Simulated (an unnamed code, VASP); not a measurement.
# Two plane-wave programs on Ta

INCAR

```
SYSTEM = Ta
  ALGO = Fast
  EDIFF = 1E-6
  ENCUT = 520
  GGA = PS
  ISIF = 2
  ISMEAR = 0
  LASPH = .TRUE.
  LCHARG = .FALSE.
  LREAL = .FALSE.
  LWAVE = .FALSE.
  NBANDS = 30
  NELM = 100
  PREC = Accurate
  SIGMA = 0.15
```

File KPOINTS:

```
k-points
0
G
  12 12 4
  0 0 0
```

The input POSCAR:

```
Ta
1.0
    2.8826438776      0.0112800706      0.0092818427
   -1.4315531111      2.4476665041     -0.0105710897
    0.0329674058     -0.0243213103     10.3151441459
Ta
4
Direct
    0.7098471327      0.3710856529      0.3763423247
    0.6276546625      0.3160096292      0.8673223938
    0.3250248750      0.6606387113      0.1262528942
    0.3374733298      0.6522660066      0.6300823873
```

Input for the unnamed code:

```yaml
crystal:
  lattice:
    - [2.8826438789, 0.0112800706, 0.0092818427]
    - [-1.4315531117, 2.4476665052, -0.0105710897]
    - [0.0329674058, -0.0243213103, 10.3151441395]
  atoms:
    - { symbol: Ta, position: [0.7098471327, 0.3710856529, 0.3763423247] }
    - { symbol: Ta, position: [0.6276546625, 0.3160096292, 0.8673223938] }
    - { symbol: Ta, position: [0.325024875, 0.6606387113, 0.1262528942] }
    - { symbol: Ta, position: [0.3374733298, 0.6522660066, 0.6300823873] }
basis:
  ecutwfc: 420
kpoints:
  mp_grid: { grid: [12, 12, 4] }
hamiltonian:
  xc: pbesol
scf:
  occupations: { method: gaussian, width: 0.15 }
output:
  forces: true
  stress: true
  eigenvalues: true
  write_density: true
  write_potential: true
  elf: true
  volumetric_format: npy
```

Change from the starting cell: all atoms moved at random, sigma 0.1 Å a component, cell strained at random, sigma 0.01.

Alike in both runs: task single point; functional PBEsol; k mesh 12 × 12 × 4; occupations gaussian, width 0.15 eV; no spin polarisation.

|  | VASP | unnamed code |
| --- | --- | --- |
| version | VASP 6.6.1 | unnamed code |
| potentials or method | VASP PAW PBE potentials, release 64 (Ta_pv) | scalar-relativistic, plane waves, PAW |
| plane-wave cutoff (eV) | 520 | 420 |
| valence electrons in the cell | 44 | 52 |

```csv
,VASP,unnamed code,unnamed code less VASP
gap on the k mesh at the Fermi level (eV),none,none,-
pressure (GPa),-0.5,-0.7,-0.14
"traceless stress, the component that is largest in VASP (GPa)",-2.04,-2.03,+0.016
rms of the force components (eV/Å),0.525,0.524,-0.0004
```

VASP's potentials were made for PBE, not for PBEsol. Atom by atom the forces differ by 0.001 eV/Å (rms over components). A gap of «none» marks a metal or a gap that the smearing closes. The functional is the same, so the differences come from potentials, cutoffs and numerics. VASP's potentials hold 44 valence electrons a cell and the unnamed code's 52, so a difference there can come from the potentials and not from the codes.

Spin-orbit coupling is off throughout.

How long it took:

|  | unnamed code | VASP |
| --- | --- | --- |
| wall time | 89 s | not given |
| run on | 1 thread | 1 core |
| processor | Arm Neoverse V2 | Intel Xeon 6975P-C (Granite Rapids) |
| launch command | `dft run input.yaml --threads 1 --pin off --max-ram 2560MiB --backend cpu --events-out ev --progress --plain --runs-dir out` | `mpirun -np 1 vasp_std > vasp.out` |

Each time is that of a single run on a host shared with other jobs, which can slow it. A run may also have computed things that aren't shown. The unnamed code was a development build.
